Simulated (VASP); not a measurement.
# MgSnO2: single point with PBE

Crystal: MgSnO2.

```xyz
4
Lattice="3.8950 0.0000 0.0000 0.0000 3.8950 0.0000 0.0000 0.0000 4.9490" Properties=species:S:1:pos:R:3 pbc="T T T"
Mg    1.9475    1.9475    4.4099
Sn    0.0000    0.0000    1.0368
O     0.0000    1.9475    4.8982
O     1.9475    0.0000    4.8982
```

* Program: VASP 6.6.1
* Task: single point
* Functional: PBE
* Potentials or basis: VASP PAW PBE potentials, release 64 (Mg, Sn_d, O)
* Cutoff: 600 eV
* k mesh: 4 × 4 × 4
* Occupations: gaussian, width 0.1 eV
* Spin: no spin polarisation
* Dipole correction: no
* Further INCAR settings: ALGO = Normal; EDIFF = 1e-06; NBANDS = 22

```
Pressure               : 0.3 GPa
Largest force          : 0.069 eV/Å
Band gap on the k mesh : 1.63 eV (least direct gap 2.13 eV)
```

Forces in eV/Å, atoms in the order of the input:
```
Mg   0.000  0.000  0.031
Sn   0.000  0.000  0.069
O    0.000  0.000 -0.050
O    0.000  0.000 -0.050
```

Stress tensor (GPa, compression positive):
```
0.10 0.00 0.00
0.00 0.10 0.00
0.00 0.00 0.56
```

Levels at points of the mesh, in eV from the valence-band top:
```csv
k point,band 10,band 11,band 12,band 13,band 14,band 15,band 16,band 17,band 18,band 19
"(0.00, 0.00, 0.00)",-4.54,-2.13,-1.76,-1.67,-1.67,3.06,5.30,6.45,6.45,7.19
"(0.50, 0.00, 0.00)",-3.47,-3.07,-3.04,-2.78,-0.56,1.83,5.81,6.72,7.16,7.60
"(0.50, 0.50, 0.00)",-2.98,-2.98,-1.44,-1.07,-0.41,3.19,3.19,4.63,6.72,6.74
"(0.00, 0.00, 0.50)",-4.51,-1.82,-1.67,-1.67,-0.50,1.63,5.61,5.78,5.78,6.86
"(0.50, 0.00, 0.50)",-3.44,-3.33,-3.20,-3.03,0.00,2.82,4.91,5.66,6.85,9.69
"(0.50, 0.50, 0.50)",-3.21,-3.21,-1.44,-1.07,-1.01,3.63,4.45,4.45,7.12,7.85
```

Wall time 57 s on 1 thread of Intel Xeon 8481C (shared host), peak memory 0.21 GiB.

Caveat: spin-orbit coupling is left out, which moves the levels of the heavy elements. A k mesh can miss the band edges.
